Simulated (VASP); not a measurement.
A run of VASP 6.6.1:

Contents of INCAR:

```
PREC     = Accurate       # precision mode
ENCUT    = 600            # plane-wave cutoff, eV
EDIFF    = 1E-6           # SCF threshold, eV
ISMEAR   = -1             # smearing method
SIGMA    = 0.05           # smearing width, eV
LREAL    = False          # projectors in reciprocal space
LASPH    = True           # aspherical terms in the spheres
NELM     = 120            # most SCF steps
ALGO     = Normal         # electronic algorithm
ISIF     = 2              # what is computed and relaxed
LWAVE    = False          # write WAVECAR
LCHARG   = False          # write CHGCAR
GGA      = B5             # functional
ALDAX    = 1.0          
AGGAX    = 1.0          
AGGAC    = 1.0          
ALDAC    = 0.0          
NBANDS   = 16             # bands
GGA_COMPAT= False
```

File KPOINTS:

```
Automatic mesh
0
Gamma
  10 10 10
```

The input POSCAR:

```
CdO
1.0
    0.0000000000      2.3337310685      2.3337310685
    2.3337310685      0.0000000000      2.3337310685
    2.3337310685      2.3337310685      0.0000000000
Cd O
1 1
Direct
    0.0000000000      0.0000000000      0.0000000000
    0.5000000000      0.5000000000      0.5000000000
```

Potentials or basis: VASP PAW PBE potentials, release 64 (Cd, O).

The run is started by

```sh
$ cat potpaw_PBE.64/Cd/POTCAR potpaw_PBE.64/O/POTCAR > POTCAR
$ mpirun -np 1 vasp_std > vasp.out
```

Hardware: 1 thread of AMD EPYC 7R43 64-Core Processor (Zen 3), with other jobs on the host.

**Question.** How long does it take, and how much memory?

**Answer.** It took 57 s on 1 thread of AMD EPYC 7R43 64-Core Processor (Zen 3), with other jobs on the host, peak memory 0.13 GiB. Counts: scf iterations 13, k points 47.
